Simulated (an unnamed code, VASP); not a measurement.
# C in VASP and in the unnamed code

The input POSCAR:

```
C
1.0
    2.4558907252      0.0000000000      0.0000000000
   -1.2279453626      2.1268637570      0.0000000000
    0.0000000000      0.0000000000      6.9087898717
C
4
Direct
    0.0000000000      0.0000000000      0.0025000000
    0.0000000000      0.0000000000      0.5025000000
    0.3333333333      0.6666666667      0.0025000000
    0.6666666667      0.3333333333      0.5025000000
```

INCAR.step1

```
  ALGO = Normal
  EDIFF = 1E-4
  ENCUT = 520
  GGA = PE
  ISMEAR = 0
  LASPH = True
  LCHARG = False
  LREAL = False
  LWAVE = True
  NBANDS = 16
  NELM = 100
  PREC = Accurate
  SIGMA = 0.15
```

The input INCAR.step2:

```
  ALGO = Normal
  EDIFF = 1E-6
  ENCUT = 520
  ISIF = 2
  ISMEAR = 0
  ISTART = 1
  LASPH = True
  LCHARG = True
  LELF = True
  LMIXTAU = True
  LREAL = False
  LVHAR = True
  LWAVE = False
  METAGGA = R2SCAN
  NBANDS = 16
  NELM = 100
  PREC = Accurate
  SIGMA = 0.15
```

Contents of KPOINTS:

```
k-points
0
Gamma
  24 24 8
```

Input for the unnamed code:

```yaml
crystal:
  lattice:
    - [2.4558907252, 0.0, 0.0]
    - [-1.2279453626, 2.126863757, 0.0]
    - [0.0, 0.0, 6.9087898717]
  atoms:
    - { symbol: C, position: [0.0, 0.0, 0.0025] }
    - { symbol: C, position: [0.0, 0.0, 0.5025] }
    - { symbol: C, position: [0.3333333333, 0.6666666667, 0.0025] }
    - { symbol: C, position: [0.6666666667, 0.3333333333, 0.5025] }
basis:
  ecutwfc: 500
kpoints:
  mp_grid: { grid: [24, 24, 8] }
hamiltonian:
  xc: r2scan
scf:
  occupations: { method: gaussian, width: 0.15 }
output:
  forces: true
  stress: true
  eigenvalues: true
```

Change from the starting cell: strain -0.0200 x Voigt [0, 0, 1, 0, 0, 0], atoms carried along.

Alike in both runs: task single point; functional r2SCAN; k mesh 24 × 24 × 8; occupations gaussian, width 0.15 eV; no spin polarisation.

```csv
,VASP,unnamed code
version,VASP 6.6.1,unnamed code
potentials or method,"VASP PAW PBE potentials, release 64 (C)","scalar-relativistic, plane waves, PAW"
plane-wave cutoff (eV),520,500
valence electrons in the cell,16,16
```

|  | VASP | unnamed code | unnamed code less VASP |
| --- | --- | --- | --- |
| gap on the k mesh at the Fermi level (eV) | none | none | - |
| pressure (GPa) | 0.8 | 0.1 | -0.65 |
| traceless stress, the component that is largest in VASP (GPa) | -0.37 | 0.40 | +0.768 |

VASP's potentials were made for PBE, not for r2SCAN. A gap of «none» marks a metal or a gap that the smearing closes.

How long it took:

|  | VASP | unnamed code |
| --- | --- | --- |
| wall time | not given | 12 s |
| run on | 1 core | 1 thread |
| processor | Intel Xeon Platinum 8488C (Sapphire Rapids) | Intel Xeon at 2.7 GHz |
| launch command | `mpirun -np 1 vasp_std > vasp.out` | `dft run input.yaml --threads 1 --pin off --max-ram 2560MiB --backend cpu --events-out ev --progress --plain --runs-dir out` |

Each run was timed once on a host shared with other jobs, which can slow it. A run may also have computed things that aren't shown. The unnamed code was a development build.
